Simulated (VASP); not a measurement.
A run of VASP 6.6.1 is set up as follows.

The input INCAR:

```
SYSTEM = NdZrS2
ALGO = Normal
EDIFF = 1E-6
ENCUT = 500
GGA = PE
GGA_COMPAT = .FALSE.
ISIF = 2
ISMEAR = 0
LASPH = .TRUE.
LCHARG = .TRUE.
LELF = .TRUE.
LMAXMIX = 6
LREAL = .FALSE.
LVHAR = .TRUE.
LWAVE = .FALSE.
NBANDS = 26
NELM = 200
PREC = Accurate
SIGMA = 0.1
```

KPOINTS

```
k-points
0
G
  12 12 6
  0 0 0
```

File POSCAR:

```
NdZrS2
1.0
    3.6252981521      0.0000000000      0.0000000000
   -1.8126490760      3.1396002960      0.0000000000
    0.0000000000      0.0000000000      7.3102500088
Nd Zr S
1 1 2
Direct
    0.6666666667      0.3333333333      0.5000000000
    0.6666666667      0.3333333333      0.0000000000
    0.3333333333      0.6666666667      0.2229954587
    0.3333333333      0.6666666667      0.7770045413
```

Potentials or basis: VASP PAW PBE potentials, release 64 (Nd_3, Zr_sv, S), 4f in core.

Command:

```console
$ cat potpaw_PBE.64/Nd_3/POTCAR potpaw_PBE.64/Zr_sv/POTCAR potpaw_PBE.64/S/POTCAR > POTCAR
$ mpirun -np 1 vasp_std > vasp.out
```

Problem. Estimate the band gap on the k mesh.

Solution. Zero (an odd number of electrons rules out a gap without spin polarisation).

Problem. What does it give for the pressure?

Solution. 0.1 GPa.

Forces on the atoms (eV/Å):
```
Nd   0.000  0.000  0.000
Zr   0.000  0.000  0.000
S    0.000  0.000  0.003
S    0.000  0.000 -0.003
```

Caveat: spin-orbit coupling is left out, which moves the levels of the heavy elements; the 4f electrons are frozen in the core, so they carry no moment and show no levels; the run has no spin polarisation. With open d or f shells a metallic result of PBE can be an artefact of self-interaction; +U or a hybrid may open a gap.

Cost: the PBE single point behind this (4 atoms in its input) took 94 s (wall time) on one MPI rank of Intel Xeon Platinum 8559C (Emerald Rapids). The host was shared, so the time is rough.
